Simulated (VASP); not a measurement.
# AlCo (Pm-3m) in VASP: single point with PBE

Aim: the single point of AlCo with PBE.

All numbers are computed with VASP 6.6.1; they aren't measurements. Logs are shortened: lines on timing, memory, paths and dates and some standing lists are left out, and cuts for length are marked.

### Step 1. The cell of the first run

Symmetry: Pm-3m, No. 221, cubic system. The conventional cell has a = 2.852 Å, b = 2.852 Å, c = 2.852 Å, α = 90.00°, β = 90.00°, γ = 90.00°. Co (site symmetry m-3m) has 8 Al at 2.47 Å and 6 Co at 2.85 Å within 3.3 Å. Al (site symmetry m-3m) has 8 Co at 2.47 Å and 6 Al at 2.85 Å within 3.3 Å.

### Step 2. Single point, PBE

File INCAR:

```
PREC     = Accurate       # precision mode
ENCUT    = 600            # plane-wave cutoff, eV
EDIFF    = 1E-6           # SCF threshold, eV
ISMEAR   = 0              # smearing method
SIGMA    = 0.1            # smearing width, eV
LREAL    = F              # projectors in reciprocal space
LASPH    = T              # aspherical terms in the spheres
NELM     = 120            # most SCF steps
ALGO     = Normal         # electronic algorithm
ISIF     = 2              # what is computed and relaxed
LWAVE    = F              # write WAVECAR
LCHARG   = T              # write CHGCAR
GGA      = PE             # functional
LELF     = T              # ELF
LVHAR    = T            
NBANDS   = 13             # bands
GGA_COMPAT= F
```

File KPOINTS:

```
Automatic mesh
0
Gamma
  14 14 14
```

File POSCAR:

```
AlCo
1.0
    2.8517471269      0.0000000000      0.0000000000
    0.0000000000      2.8517471269      0.0000000000
    0.0000000000      0.0000000000      2.8517471269
Co Al
1 1
Direct
    0.0000000000      0.0000000000      0.0000000000
    0.5000000000      0.5000000000      0.5000000000
```

Potentials or basis: VASP PAW PBE potentials, release 64 (Co, Al).

On the command line:

```
> cat potpaw_PBE.64/Co/POTCAR potpaw_PBE.64/Al/POTCAR > POTCAR
> mpirun -np 1 vasp_std > vasp.out
```

OUTCAR:

```text
PREC = Accurate
   ENCUT = 600
   EDIFF = 1E-6
   ISMEAR = 0
   LREAL = F
   LASPH = T
   NELM = 120
   ISIF = 2
   GGA = PE

 ion  position               nearest neighbor table
   1  0.000  0.000  0.000-   2 2.47   2 2.47   2 2.47   2 2.47   2 2.47   2 2.47   2 2.47   2 2.47

   2  0.500  0.500  0.500-   1 2.47   1 2.47   1 2.47   1 2.47   1 2.47   1 2.47   1 2.47   1 2.47

  LATTYP: Found a simple cubic cell.
 ALAT       =     2.8517471269

  Lattice vectors:

 A1 = (   2.8517471269,   0.0000000000,   0.0000000000)
 A2 = (   0.0000000000,   2.8517471269,   0.0000000000)
 A3 = (   0.0000000000,   0.0000000000,   2.8517471269)

Analysis of symmetry for initial positions (statically):
=====================================================================
 Subroutine PRICEL returns:
 Original cell was already a primitive cell.

 Routine SETGRP: Setting up the symmetry group for a
 simple cubic supercell.

 Subroutine GETGRP returns: Found 48 space group operations
 (whereof 48 operations were pure point group operations)
 out of a pool of 48 trial point group operations.

The static configuration has the point symmetry O_h .

Analysis of symmetry for dynamics (positions and initial velocities):
=====================================================================
 Subroutine PRICEL returns:
 Original cell was already a primitive cell.

 Routine SETGRP: Setting up the symmetry group for a
 simple cubic supercell.

 Subroutine GETGRP returns: Found 48 space group operations
 (whereof 48 operations were pure point group operations)
 out of a pool of 48 trial point group operations.

The dynamic configuration has the point symmetry O_h .

 Subroutine INISYM returns: Found 48 space group operations
 (whereof 48 operations are pure point group operations),
 and found     1 'primitive' translations

----------------------------------------------------------------------------------------

                                     Primitive cell

  volume of cell :      23.1917

  direct lattice vectors                    reciprocal lattice vectors
     2.851747127  0.000000000  0.000000000     0.350662228  0.000000000  0.000000000
     0.000000000  2.851747127  0.000000000     0.000000000  0.350662228  0.000000000
     0.000000000  0.000000000  2.851747127     0.000000000  0.000000000  0.350662228

  length of vectors
     2.851747127  2.851747127  2.851747127     0.350662228  0.350662228  0.350662228

  position of ions in fractional coordinates (direct lattice)
     0.000000000  0.000000000  0.000000000
     0.500000000  0.500000000  0.500000000
[... 83 lines left out ...]
   ISIF   =      2    stress and relaxation
   ISYM   =      2    0-nonsym 1-usesym 2-fastsym
   POTIM  = 0.5000    time-step for ionic-motion
   TEBEG  =    0.0;   TEEND  =   0.0 temperature during run
   PSTRESS=    0.0 pullay stress
   NELECT =      12.0000    total number of electrons
   NUPDOWN=      -1.0000    fix difference up-down
   EMIN   =  10.00;   EMAX   =-10.00  energy-range for DOS
   EFERMI =   0.00;   METHOD = LEGACY
   ISMEAR =     0;   SIGMA  =   0.10  broadening in eV -4-tet -1-fermi 0-gaus
   EFERMI_NEDOS =   21; number of points for ismear=-14 and -15
   IALGO  =     38    algorithm
   IMIX   =      4    mixing-type and parameters
     AMIX     =   0.40;   BMIX     =  1.00
     AMIX_MAG =   1.60;   BMIX_MAG =  1.00
  volume/ion in A,a.u.               =      11.60        78.25
  Fermi-wavevector in a.u.,A,eV,Ry     =   1.314289  2.483646 23.502102  1.727356
  Thomas-Fermi vector in A             =   2.444552
   LORBIT       =      0    0 simple, 1 ext, 2 COOP (PROOUT), +10 PAW based schemes
   GGA     = PE    functional components
   LHFCALC =     F    Hartree Fock is set to
   AEXX    =    0.0000 exact exchange contribution
   IVDW    =     0    specifies the selected vdW correction
   LEPSILON=     F    determine dielectric tensor
   LRPA    =     F    only Hartree local field effects (RPA)
 non-spin polarized calculation
 Gauss-broadening in eV      SIGMA  =   0.10
  energy-cutoff  :      600.00
  volume of cell :       23.19
 maximum number of plane-waves:       804
 NGX is ok and might be reduce to    24

 number of electron      11.9999996 magnetization

 Free energy of the ion-electron system (eV)
  ---------------------------------------------------
  ext. energy  EPLUGINS =         0.00000000
  ---------------------------------------------------
  free energy    TOTEN  =       -11.99098955 eV

  energy without entropy =      -11.98744112  energy(sigma->0) =      -11.98921534

 E-fermi :  10.5618     XC(G=0): -12.2561

 val. band max:       10.5563481122   @ k =   0.5000   0.3571   0.0714
 cond. band min:      10.6300975298   @ k =   0.5000   0.2857   0.0000
 fundamental gap:      0.0737494176
 Fermi energy:        10.5617672013

 k-point     1 :       0.0000    0.0000    0.0000
  band No.  band energies     occupation
      1      -0.5121      2.00000
      2       7.5990      2.00000
      3       7.5990      2.00000
      4       9.7089      2.00000
      5       9.7089      2.00000
      6       9.7089      2.00000
      7      16.5058      0.00000
      8      16.5058      0.00000
      9      16.5058      0.00000
     10      19.2762      0.00000
     11      19.2762      0.00000
     12      25.6670      0.00000
     13      32.1457      0.00000
[... 354 lines left out ...]
  band No.  band energies     occupation
      1       2.5812      2.00000
      2       6.4992      2.00000
      3       8.0419      2.00000
      4       8.7132      2.00000
      5       9.0520      2.00000
      6       9.4694      2.00000
      7      11.2064      0.00000
      8      15.0051      0.00000
      9      18.9388      0.00000
     10      20.3420      0.00000
     11      22.6717      0.00000
     12      25.0552      0.00000
     13      27.3375      0.00000

 [... further k-points ...]
[... 5 lines left out ...]
  --------------------------------------------------------------------------------------
  -------------------------------------------------------------------------------------
  Total       -0.0041296     -0.0041296     -0.0041296      0.0000000      0.0000000      0.0000000
  in kB       -0.2852914     -0.2852914     -0.2852914      0.0000000      0.0000000      0.0000000
  external PRESSURE =      -0.2852914 kB  Pullay stress =       0.0000000 kB

 VOLUME and BASIS-vectors are now :
 -----------------------------------------------------------------------------
  energy-cutoff  :      600.00
  volume of cell :       23.19
      direct lattice vectors                 reciprocal lattice vectors
     2.851747127  0.000000000  0.000000000     0.350662228  0.000000000  0.000000000
     0.000000000  2.851747127  0.000000000     0.000000000  0.350662228  0.000000000
     0.000000000  0.000000000  2.851747127     0.000000000  0.000000000  0.350662228

 POSITION                                       TOTAL-FORCE (eV/Angst)
 -----------------------------------------------------------------------------------
      0.00000      0.00000      0.00000         0.000000      0.000000      0.000000
      1.42587      1.42587      1.42587         0.000000      0.000000      0.000000
 -----------------------------------------------------------------------------------
    total drift:                                0.000000      0.000000      0.000000

  FREE ENERGIE OF THE ION-ELECTRON SYSTEM (eV)
  ---------------------------------------------------
  free  energy   TOTEN  =       -11.9909895498 eV

  energy  without entropy=      -11.9874411244  energy(sigma->0) =      -11.98921534
```

OSZICAR:

```text
N       E                     dE             d eps       ncg     rms          rms(c)
DAV:   1     0.408594508509E+02    0.40859E+02   -0.57727E+03  3152   0.109E+03
DAV:   2    -0.117894074369E+02   -0.52649E+02   -0.48162E+02  3290   0.186E+02
DAV:   3    -0.136297363036E+02   -0.18403E+01   -0.18235E+01  3791   0.395E+01
DAV:   4    -0.136590367208E+02   -0.29300E-01   -0.29289E-01  3802   0.439E+00
DAV:   5    -0.136599663807E+02   -0.92966E-03   -0.92963E-03  3903   0.832E-01    0.125E+01
DAV:   6    -0.164861306727E+02   -0.28262E+01   -0.60608E+01  3570   0.983E+01    0.177E+01
DAV:   7    -0.120266481170E+02    0.44595E+01   -0.29023E+01  3635   0.632E+01    0.181E+00
DAV:   8    -0.120035876629E+02    0.23060E-01   -0.16191E-01  3646   0.299E+00    0.111E+00
DAV:   9    -0.119912863430E+02    0.12301E-01   -0.24110E-02  4113   0.189E+00    0.273E-01
DAV:  10    -0.119910024077E+02    0.28394E-03   -0.44213E-04  3761   0.187E-01    0.130E-01
DAV:  11    -0.119909893771E+02    0.13031E-04   -0.20158E-05  4563   0.454E-02    0.564E-03
DAV:  12    -0.119909895498E+02   -0.17279E-06   -0.51216E-07  2526   0.692E-03
   1 F= -.11990990E+02 E0= -.11989215E+02  d E =-.354843E-02
```

Wall time 31 s (1 thread of Intel Xeon 8481C, shared host); peak memory 0.17 GiB.

Results:

- Free energy: -11.9910 eV
- Pressure: 0.0 GPa
- Band gap on the k mesh: zero (bands 6 and 7 overlap by 2.63 eV)

Levels at points of the mesh, in eV from the Fermi level:
| k point | band 2 | band 3 | band 4 | band 5 | band 6 | band 7 | band 8 | band 9 | band 10 | band 11 |
| --- | --- | --- | --- | --- | --- | --- | --- | --- | --- | --- |
| (0.00, 0.00, 0.00) | -2.96 | -2.96 | -0.85 | -0.85 | -0.85 | 5.94 | 5.94 | 5.94 | 8.71 | 8.71 |
| (0.50, 0.00, 0.00) | -6.63 | -2.38 | -1.72 | -1.72 | -0.74 | 0.16 | 8.38 | 10.59 | 10.59 | 11.60 |
| (0.50, 0.50, 0.00) | -3.06 | -2.69 | -2.69 | -1.51 | -1.51 | -0.25 | 2.41 | 3.43 | 12.71 | 15.81 |
| (0.50, 0.50, 0.50) | -3.94 | -3.94 | -0.21 | -0.21 | 2.38 | 2.38 | 2.38 | 4.08 | 5.30 | 5.30 |

Caveat: the run has no spin polarisation. Spin polarisation is off, so any magnetic state and its effect on volume and gap are missing.

The gap in the log of VASP goes by the Fermi energy; the results here count the filled bands.